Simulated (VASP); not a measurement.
# LiMgOF (an interface model) in VASP: single point with PBE

Aim: the single point of LiMgOF (an interface model) with PBE.

All numbers are computed with VASP 6.6.1; they aren't measurements. Logs are shortened: lines on timing, memory, paths and dates and some standing lists are left out, and cuts for length are marked.

### Step 1. The cell of the first run

The cell holds layers of an interface, 16 atoms: a = 3.008 Å, b = 3.008 Å, c = 16.396 Å, α = 90.00°, β = 90.00°, γ = 90.00°.

### Step 2. Single point, PBE

Input file INCAR:

```
PREC = Accurate
ENCUT = 650
EDIFF = 1E-6
ISMEAR = 0
SIGMA = 0.03
LREAL = False
LASPH = True
NELM = 120
ALGO = Normal
ISIF = 2
LWAVE = False
LCHARG = True
GGA = PE
LELF = True
LVHAR = True
NBANDS = 50
GGA_COMPAT = False
```

Input file KPOINTS:

```
Automatic mesh
0
Gamma
  8 8 2
```

Input file POSCAR:

```
LiMgOF
1.0
    3.0083412083      0.0000000000      0.0000000000
    0.0000000000      3.0083412083      0.0000000000
    0.0000000000      0.0000000000     16.3959153281
Mg O Li F
4 4 4 4
Direct
    0.0000000000      0.0000000000      0.0011746400
    0.5000000000      0.5000000000      0.1296154740
    1.0000000000      1.0000000000      0.2596067996
    0.5000000000      0.5000000000      0.3880476336
    0.5000000000      0.5000000000     -0.0005691906
    0.0000000000      1.0000000000      0.1299875138
    0.5000000000      0.5000000000      0.2592347598
    0.0000000000      1.0000000000      0.3897914642
    1.0000000000      1.0000000000      0.5128181921
    0.5000000000      0.5000000000      0.6352849174
    1.0000000000      1.0000000000      0.7539373562
    0.5000000000      0.5000000000      0.8764040815
    0.5000000000      0.5000000000      0.5159135203
    1.0000000000      1.0000000000      0.6344813701
    0.5000000000      0.5000000000      0.7547409035
    1.0000000000      1.0000000000      0.8733087533
```

Potentials or basis: VASP PAW PBE potentials, release 64 (Mg, O, Li_sv, F).

Launch:

```sh
> cat potpaw_PBE.64/Mg/POTCAR potpaw_PBE.64/O/POTCAR potpaw_PBE.64/Li_sv/POTCAR potpaw_PBE.64/F/POTCAR > POTCAR
> mpirun -np 1 vasp_std > vasp.out
```

OUTCAR:

```text
PREC = Accurate
   ENCUT = 650
   EDIFF = 1E-6
   ISMEAR = 0
   LREAL = False
   LASPH = True
   NELM = 120
   ISIF = 2
   GGA = PE

 ion  position               nearest neighbor table
   1  0.000  0.000  0.001-  16 2.10   6 2.11   5 2.13   5 2.13   5 2.13   5 2.13  12 2.95  12 2.95
                            12 2.95  12 2.95   2 2.99   2 2.99   2 2.99   2 2.99
   2  0.500  0.500  0.130-   7 2.13   6 2.13   6 2.13   6 2.13   6 2.13   5 2.13   1 2.99   1 2.99
                             1 2.99   1 2.99   3 3.01   3 3.01   3 3.01   3 3.01
   3  0.000  0.000  0.260-   6 2.13   7 2.13   7 2.13   7 2.13   7 2.13   8 2.13   4 2.99   4 2.99
                             4 2.99   4 2.99   2 3.01   2 3.01   2 3.01   2 3.01
   4  0.500  0.500  0.388-  13 2.10   7 2.11   8 2.13   8 2.13   8 2.13   8 2.13   9 2.95   9 2.95
                             9 2.95   9 2.95   3 2.99   3 2.99   3 2.99   3 2.99
   5  0.500  0.500  0.999-  12 2.02   1 2.13   1 2.13   1 2.13   1 2.13   2 2.13
   6  0.000  0.000  0.130-   1 2.11   3 2.13   2 2.13   2 2.13   2 2.13   2 2.13
   7  0.500  0.500  0.259-   4 2.11   2 2.13   3 2.13   3 2.13   3 2.13   3 2.13
   8  0.000  0.000  0.390-   9 2.02   4 2.13   4 2.13   4 2.13   4 2.13   3 2.13
   9  0.000  0.000  0.513-  14 1.99   8 2.02  13 2.13  13 2.13  13 2.13  13 2.13   4 2.95   4 2.95
                             4 2.95   4 2.95
  10  0.500  0.500  0.635-  13 1.96  15 1.96  14 2.13  14 2.13  14 2.13  14 2.13
  11  0.000  0.000  0.754-  16 1.96  14 1.96  15 2.13  15 2.13  15 2.13  15 2.13
  12  0.500  0.500  0.876-  15 1.99   5 2.02  16 2.13  16 2.13  16 2.13  16 2.13   1 2.95   1 2.95
                             1 2.95   1 2.95
  13  0.500  0.500  0.516-  10 1.96   4 2.10   9 2.13   9 2.13   9 2.13   9 2.13
  14  0.000  0.000  0.634-  11 1.96   9 1.99  10 2.13  10 2.13  10 2.13  10 2.13
  15  0.500  0.500  0.755-  10 1.96  12 1.99  11 2.13  11 2.13  11 2.13  11 2.13
  16  0.000  0.000  0.873-  11 1.96   1 2.10  12 2.13  12 2.13  12 2.13  12 2.13

  LATTYP: Found a simple tetragonal cell.
 ALAT       =     3.0083412083
 C/A-ratio  =     5.4501514931

  Lattice vectors:

 A1 = (   3.0083412083,   0.0000000000,   0.0000000000)
 A2 = (   0.0000000000,   3.0083412083,   0.0000000000)
 A3 = (   0.0000000000,   0.0000000000,  16.3959153281)

Analysis of symmetry for initial positions (statically):
=====================================================================
 Subroutine PRICEL returns:
 Original cell was already a primitive cell.

 Routine SETGRP: Setting up the symmetry group for a
 simple tetragonal supercell.

 Subroutine GETGRP returns: Found 16 space group operations
 (whereof  8 operations were pure point group operations)
 out of a pool of 16 trial point group operations.

The static configuration has the point symmetry C_4v.
 The point group associated with its full space group is D_4h.

Analysis of symmetry for dynamics (positions and initial velocities):
=====================================================================
 Subroutine PRICEL returns:
 Original cell was already a primitive cell.

 Routine SETGRP: Setting up the symmetry group for a
 simple tetragonal supercell.

 Subroutine GETGRP returns: Found 16 space group operations
 (whereof  8 operations were pure point group operations)
 out of a pool of 16 trial point group operations.

The dynamic configuration has the point symmetry C_4v.
 The point group associated with its full space group is D_4h.

 Subroutine INISYM returns: Found 16 space group operations
 (whereof  8 operations are pure point group operations),
 and found     1 'primitive' translations

----------------------------------------------------------------------------------------

                                     Primitive cell

  volume of cell :     148.3849

  direct lattice vectors                    reciprocal lattice vectors
     3.008341208  0.000000000  0.000000000     0.332409102  0.000000000  0.000000000
     0.000000000  3.008341208  0.000000000     0.000000000  0.332409102  0.000000000
     0.000000000  0.000000000 16.395915328     0.000000000  0.000000000  0.060990800

  length of vectors
     3.008341208  3.008341208 16.395915328     0.332409102  0.332409102  0.060990800

  position of ions in fractional coordinates (direct lattice)
     0.000000000  0.000000000  0.001174640
     0.500000000  0.500000000  0.129615474
     0.000000000  0.000000000  0.259606800
     0.500000000  0.500000000  0.388047634
     0.500000000  0.500000000  0.999430809
     0.000000000  0.000000000  0.129987514
[... 8 lines left out ...]
     0.500000000  0.500000000  0.754740903
     0.000000000  0.000000000  0.873308753

  ion indices of the primitive-cell ions
   primitive index   ion index
                 1           1
                 2           2
                 3           3
                 4           4
                 5           5
                 6           6
[... 8 lines left out ...]
                15          15
                16          16

----------------------------------------------------------------------------------------

 KPOINTS: Automatic mesh

Automatic generation of k-mesh.
 Grid dimensions read from file:
 generate k-points for:    8    8    2

 Generating k-lattice:

  Cartesian coordinates                     Fractional coordinates (reciprocal lattice)
     0.041551138  0.000000000  0.000000000     0.125000000  0.000000000  0.000000000
     0.000000000  0.041551138  0.000000000     0.000000000  0.125000000  0.000000000
     0.000000000  0.000000000  0.030495400     0.000000000  0.000000000  0.500000000

  Length of vectors
     0.041551138  0.041551138  0.030495400

  Shift w.r.t. Gamma in fractional coordinates (k-lattice)
     0.000000000  0.000000000  0.000000000

 Subroutine IBZKPT returns following result:
 ===========================================

 Found     30 irreducible k-points:

 Following reciprocal coordinates:
            Coordinates               Weight
  0.000000  0.000000  0.000000      1.000000
  0.125000  0.000000  0.000000      4.000000
  0.250000  0.000000  0.000000      4.000000
  0.375000  0.000000  0.000000      4.000000
  0.500000  0.000000  0.000000      2.000000
  0.125000  0.125000  0.000000      4.000000
[... 16 lines left out ...]
  0.375000  0.125000  0.500000      8.000000
  0.500000  0.125000  0.500000      4.000000
 [... further k-points ...]
   k-points           NKPTS =     30   k-points in BZ     NKDIM =     30   number of bands    NBANDS=     50
   number of dos      NEDOS =    301   number of ions     NIONS =     16
   total plane-waves  NPLWV = 109760
   dimension x,y,z NGX =    28 NGY =   28 NGZ =  140
   dimension x,y,z NGXF=    56 NGYF=   56 NGZF=  280
   ions per type =               4   4   4   4
   NGX,Y,Z   is equivalent  to a cutoff of  15.47, 15.47, 14.20 a.u.
   NGXF,Y,Z  is equivalent  to a cutoff of  30.95, 30.95, 28.39 a.u.
 SYSTEM =  unknown system
   PREC   = accura    normal or accurate (medium, high low for compatibility)
   ISTART =      0    job   : 0-new  1-cont  2-samecut
   ICHARG =      2    charge: 1-file 2-atom 10-const
   ISPIN  =      1    spin polarized calculation?
   LNONCOLLINEAR =      F non collinear calculations
   LSORBIT =      F    spin-orbit coupling
   LASPH  =      T    aspherical Exc in radial PAW
   ENCUT  =  650.0 eV  47.77 Ry    6.91 a.u.   6.25  6.25 34.08*2*pi/ulx,y,z
   NELM   =    120;   NELMIN=  2; NELMDL= -5     # of ELM steps
   EDIFF  = 0.1E-05   stopping-criterion for ELM
   LREAL  =      F    real-space projection
   EDIFFG = 0.1E-04   stopping-criterion for IOM
   NSW    =      0    number of steps for IOM
   IBRION =     -1    ionic relax: 0-MD 1-quasi-New 2-CG
   NFREE  =      0    steps in history (QN), initial steepest desc. (CG)
   ISIF   =      2    stress and relaxation
   ISYM   =      2    0-nonsym 1-usesym 2-fastsym
   POTIM  = 0.5000    time-step for ionic-motion
   TEBEG  =    0.0;   TEEND  =   0.0 temperature during run
   PSTRESS=    0.0 pullay stress
   NELECT =      72.0000    total number of electrons
   NUPDOWN=      -1.0000    fix difference up-down
   EMIN   =  10.00;   EMAX   =-10.00  energy-range for DOS
   EFERMI =   0.00;   METHOD = LEGACY
   ISMEAR =     0;   SIGMA  =   0.03  broadening in eV -4-tet -1-fermi 0-gaus
   EFERMI_NEDOS =   21; number of points for ismear=-14 and -15
   IALGO  =     38    algorithm
   IMIX   =      4    mixing-type and parameters
     AMIX     =   0.40;   BMIX     =  1.00
     AMIX_MAG =   1.60;   BMIX_MAG =  1.00
  volume/ion in A,a.u.               =       9.27        62.58
  Fermi-wavevector in a.u.,A,eV,Ry     =   1.286439  2.431016 22.516610  1.654924
  Thomas-Fermi vector in A             =   2.418513
   LORBIT       =      0    0 simple, 1 ext, 2 COOP (PROOUT), +10 PAW based schemes
   GGA     = PE    functional components
   LHFCALC =     F    Hartree Fock is set to
   AEXX    =    0.0000 exact exchange contribution
   IVDW    =     0    specifies the selected vdW correction
   LEPSILON=     F    determine dielectric tensor
   LRPA    =     F    only Hartree local field effects (RPA)
 non-spin polarized calculation
 Gauss-broadening in eV      SIGMA  =   0.03
  energy-cutoff  :      650.00
  volume of cell :      148.38
 maximum number of plane-waves:      5628
 NGX is ok and might be reduce to    28
   NGX = 13   NGY = 13   NGZ = 69

 number of electron      72.0000013 magnetization

 Free energy of the ion-electron system (eV)
  ---------------------------------------------------
  ext. energy  EPLUGINS =         0.00000000
  ---------------------------------------------------
  free energy    TOTEN  =       -85.96209293 eV

  energy without entropy =      -85.96209293  energy(sigma->0) =      -85.96209293

 E-fermi :   2.3134     XC(G=0): -10.2779

 val. band max:        2.0580942609   @ k =   0.0000   0.0000   0.0000
 cond. band min:       6.8853579587   @ k =   0.0000   0.0000   0.0000
 fundamental gap:      4.8272636978
 Fermi energy:         2.3134081858

 k-point     1 :       0.0000    0.0000    0.0000
  band No.  band energies     occupation
      1     -41.7206      2.00000
      2     -41.6899      2.00000
      3     -41.5350      2.00000
      4     -41.5349      2.00000
      5     -20.5003      2.00000
      6     -20.4722      2.00000
[... 40 lines left out ...]
     47      13.8683      0.00000
     48      14.6415      0.00000
[... 1171 lines left out ...]
     47      14.1818      0.00000
     48      14.1818      0.00000

 [... further k-points ...]

 [bands above 48 left out]

------------------------ aborting loop because EDIFF is reached ----------------------------------------

  FORCE on cell =-STRESS in cart. coord.  units (eV):
  Direction    XX          YY          ZZ          XY          YZ          ZX
  --------------------------------------------------------------------------------------
  -------------------------------------------------------------------------------------
  Total       -3.1661645     -3.1661645     -0.5889821      0.0000000      0.0000000      0.0000000
  in kB      -34.1864654    -34.1864654     -6.3594980      0.0000000      0.0000000      0.0000000
  external PRESSURE =     -24.9108096 kB  Pullay stress =       0.0000000 kB

 VOLUME and BASIS-vectors are now :
 -----------------------------------------------------------------------------
  energy-cutoff  :      650.00
  volume of cell :      148.38
      direct lattice vectors                 reciprocal lattice vectors
     3.008341208  0.000000000  0.000000000     0.332409102  0.000000000  0.000000000
     0.000000000  3.008341208  0.000000000     0.000000000  0.332409102  0.000000000
     0.000000000  0.000000000 16.395915328     0.000000000  0.000000000  0.060990800

 POSITION                                       TOTAL-FORCE (eV/Angst)
 -----------------------------------------------------------------------------------
      0.00000      0.00000      0.01926         0.000000     -0.000000      0.016448
      1.50417      1.50417      2.12516         0.000000      0.000000      0.003047
      0.00000      0.00000      4.25649         0.000000     -0.000000     -0.003047
      1.50417      1.50417      6.36240         0.000000      0.000000     -0.016448
      1.50417      1.50417     16.38658         0.000000     -0.000000      0.009265
      0.00000      0.00000      2.13126         0.000000      0.000000     -0.006861
[... 8 lines left out ...]
      1.50417      1.50417     12.37467        -0.000000      0.000000     -0.004448
      0.00000      0.00000     14.31870         0.000000     -0.000000      0.034640
 -----------------------------------------------------------------------------------
    total drift:                                0.000000      0.000000      0.000017

  FREE ENERGIE OF THE ION-ELECTRON SYSTEM (eV)
  ---------------------------------------------------
  free  energy   TOTEN  =       -85.9620929282 eV

  energy  without entropy=      -85.9620929282  energy(sigma->0) =      -85.96209293
```

Run time: 8.4 min. Hardware: 1 thread of Intel Xeon 8481C, shared host; peak memory 0.48 GiB.

Results:

* Free energy: -85.9621 eV
* Pressure: -2.5 GPa
* Largest force: 0.035 eV/Å
* Band gap on the k mesh: 4.83 eV

Forces on the atoms (eV/Å):
```
Mg   0.000  0.000  0.016
Mg   0.000  0.000  0.003
Mg   0.000  0.000 -0.003
Mg   0.000  0.000 -0.016
O    0.000  0.000  0.009
O    0.000  0.000 -0.007
O    0.000  0.000  0.007
O    0.000  0.000 -0.009
Li   0.000  0.000  0.010
Li   0.000  0.000  0.005
Li   0.000  0.000 -0.005
Li   0.000  0.000 -0.010
F    0.000  0.000 -0.035
F    0.000  0.000  0.004
F    0.000  0.000 -0.004
F    0.000  0.000  0.035
```

Levels at points of the mesh, in eV from the valence-band top:
```
           k point  band 32  band 33  band 34  band 35  band 36  band 37  band 38  band 39  band 40  band 41
(0.00, 0.00, 0.00)    -0.35    -0.26    -0.26     0.00     0.00     4.83     5.84     6.20     7.87     8.04
(0.50, 0.00, 0.00)    -0.72    -0.55    -0.55    -0.37    -0.37     7.56     7.56     8.17     8.17     8.33
(0.50, 0.50, 0.00)    -1.47    -1.46    -1.46    -0.99    -0.99     9.53     9.53    10.04    10.04    10.37
(0.00, 0.00, 0.50)    -0.35    -0.26    -0.26     0.00     0.00     4.87     5.58     6.77     7.07     8.86
(0.50, 0.00, 0.50)    -0.73    -0.55    -0.55    -0.37    -0.37     7.60     7.60     8.01     8.01     8.50
(0.50, 0.50, 0.50)    -1.47    -1.46    -1.46    -0.99    -0.99     9.53     9.53    10.04    10.04    10.37
```
